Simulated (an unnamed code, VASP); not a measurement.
CsBr in VASP and in the unnamed code

Contents of INCAR:

```
SYSTEM = CsBr
PREC = Accurate
ENCUT = 500
EDIFF = 1E-6
ISMEAR = -1
SIGMA = 0.02
LREAL = .FALSE.
LASPH = .TRUE.
NELM = 120
ALGO = Normal
ISIF = 2
LWAVE = .FALSE.
LCHARG = .TRUE.
GGA = PE
LELF = .TRUE.
LVHAR = .TRUE.
NBANDS = 15
GGA_COMPAT = .FALSE.
```

KPOINTS

```
Automatic mesh
0
G
  6 6 6
  0 0 0
```

The input POSCAR:

```
CsBr
1.0
    0.0000000000      3.7483856175      3.7483856175
    3.7483856175      0.0000000000      3.7483856175
    3.7483856175      3.7483856175      0.0000000000
Cs Br
1 1
Direct
    0.0000000000      0.0000000000      0.0000000000
    0.5000000000      0.5000000000      0.5000000000
```

Input for the unnamed code:

```yaml
crystal:
  lattice:
    - [0.0, 3.7483856175, 3.7483856175]
    - [3.7483856175, 0.0, 3.7483856175]
    - [3.7483856175, 3.7483856175, 0.0]
  atoms:
    - { symbol: Cs, position: [0.0, 0.0, 0.0] }
    - { symbol: Br, position: [0.5, 0.5, 0.5] }
kpoints:
  mp_grid: { grid: [6, 6, 6] }
  band_path:
    path:
      - [0.0, 0.0, 0.0]
      - [0.5, 0.0, 0.5]
      - [0.625, 0.25, 0.625]
      - [0.375, 0.375, 0.75]
      - [0.5, 0.5, 0.5]
      - [0.5, 0.25, 0.75]
    npoints: 1
hamiltonian:
  xc: pbe
scf:
  occupations: { method: fermi_dirac, width: 0.02 }
  n_extra_bands: 4
output:
  forces: true
  stress: true
  eigenvalues: true
```

Change from the starting cell: hydrostatic strain +2.5%.

Alike in both runs: task single point; functional PBE; k mesh 6 × 6 × 6; occupations fermi-dirac, width 0.02 eV; no spin polarisation.

```csv
,VASP,unnamed code
version,VASP 6.6.1,unnamed code
potentials or method,"VASP PAW PBE potentials, release 64 (Cs_sv, Br)","plane waves, PAW"
plane-wave cutoff (eV),500,420
valence electrons in the cell,16,16
```

|  | VASP | unnamed code | unnamed code less VASP |
| --- | --- | --- | --- |
| gap on the k mesh at the Fermi level (eV) | 4.16 | 4.17 | +0.008 |
| pressure (GPa) | -0.4 | -0.4 | -0.02 |

Neither program's run includes spin-orbit coupling.

Run times:

- unnamed code: 2.9 s of wall time on 2 threads (processor not recorded), started by `dft run input.yaml --threads 2 --pin off --max-ram 2211MiB --backend cpu --events-out ev --progress --plain --runs-dir out`.

Each time is that of a single run on a host shared with other jobs, which can slow it. A time includes anything else that the run computed. The unnamed code was a development build. These times show the scale of the cost.
